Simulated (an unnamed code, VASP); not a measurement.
MgO: VASP beside the unnamed code

The input POSCAR:

```
MgO
1.0
    3.2786675925      0.0000000000      0.0000000000
   -1.6393337963      2.8394094257      0.0000000000
    0.0000000000      0.0000000000      4.7266593998
Mg O
2 2
Direct
    0.6666666667      0.3333333333      0.7500000000
    0.3333333333      0.6666666667      0.2500000000
    0.6666666667      0.3333333333      0.2500000000
    0.3333333333      0.6666666667      0.7500000000
```

INCAR.step1

```
PREC     = Accurate       # precision mode
ENCUT    = 520            # plane-wave cutoff, eV
ISMEAR   = 0              # smearing method
SIGMA    = 0.05           # smearing width, eV
LREAL    = F              # projectors in reciprocal space
LASPH    = T              # aspherical terms in the spheres
NELM     = 60             # most SCF steps
NBANDS   = 16             # bands
GGA      = PE             # functional
ALGO     = Normal         # electronic algorithm
EDIFF    = 1E-4           # SCF threshold, eV
LWAVE    = T              # write WAVECAR
LCHARG   = F              # write CHGCAR
```

The input INCAR.step2:

```
PREC     = Accurate       # precision mode
ENCUT    = 520            # plane-wave cutoff, eV
EDIFF    = 1E-7           # SCF threshold, eV
ISMEAR   = 0              # smearing method
SIGMA    = 0.05           # smearing width, eV
LREAL    = F              # projectors in reciprocal space
LASPH    = T              # aspherical terms in the spheres
NELM     = 60             # most SCF steps
ALGO     = Normal         # electronic algorithm
ISIF     = 2              # what is computed and relaxed
LWAVE    = F              # write WAVECAR
LCHARG   = F              # write CHGCAR
METAGGA  = R2SCAN         # meta-GGA
LMIXTAU  = T            
NBANDS   = 16             # bands
ISTART   = 1
```

The input KPOINTS:

```
Automatic mesh
0
Gamma
  12 12 6
```

Input for the unnamed code:

```yaml
crystal:
  lattice:
    - [3.2786675925, 0.0, 0.0]
    - [-1.6393337963, 2.8394094257, 0.0]
    - [0.0, 0.0, 4.7266593998]
  atoms:
    - { symbol: Mg, position: [0.6666666667, 0.3333333333, 0.75] }
    - { symbol: Mg, position: [0.3333333333, 0.6666666667, 0.25] }
    - { symbol: O, position: [0.6666666667, 0.3333333333, 0.25] }
    - { symbol: O, position: [0.3333333333, 0.6666666667, 0.75] }
basis:
  ecutwfc: 500
kpoints:
  mp_grid: { grid: [12, 12, 6] }
hamiltonian:
  xc: r2scan
scf:
  occupations: { method: gaussian, width: 0.05 }
output:
  forces: true
  stress: true
  eigenvalues: true
```

Alike in both runs: task single point; functional r2SCAN; k mesh 12 × 12 × 6; occupations gaussian, width 0.05 eV; no spin polarisation.

|  | VASP | unnamed code |
| --- | --- | --- |
| version | VASP 6.6.1 | unnamed code |
| potentials or method | VASP PAW PBE potentials, release 64 (Mg, O) | scalar-relativistic, plane waves, PAW |
| plane-wave cutoff (eV) | 520 | 500 |
| valence electrons in the cell | 16 | 32 |

The unnamed code gave:

| Quantity | Value |
| --- | --- |
| gap on the k mesh at the Fermi level (eV) | 3.99 |
| least direct gap on the mesh (eV) | 3.99 |
| pressure (GPa) | 7.5 |
| traceless stress, the component that is largest in VASP (GPa) | -18.31 |

Problem. Which values does VASP return?

Solution. gap on the k mesh at the Fermi level (eV): 3.97; least direct gap on the mesh (eV): 3.97; pressure (GPa): 7.1; traceless stress, the component that is largest in VASP (GPa): -18.53.

VASP's potentials were made for PBE, not for r2SCAN. VASP's potentials hold 16 valence electrons a cell and the unnamed code's 32, so a difference there can come from the potentials and not from the codes.

Time and hardware:

- unnamed code: 7.1 s of wall time on 1 thread of an Arm Neoverse V2, started by `dft run input.yaml --threads 1 --pin off --max-ram 2560MiB --backend cpu --events-out ev --progress --plain --runs-dir out`.

Each time is that of a single run on a shared host, so it is rough. A run may also have computed things that aren't shown. The unnamed code was a development build. These times show the scale of the cost.
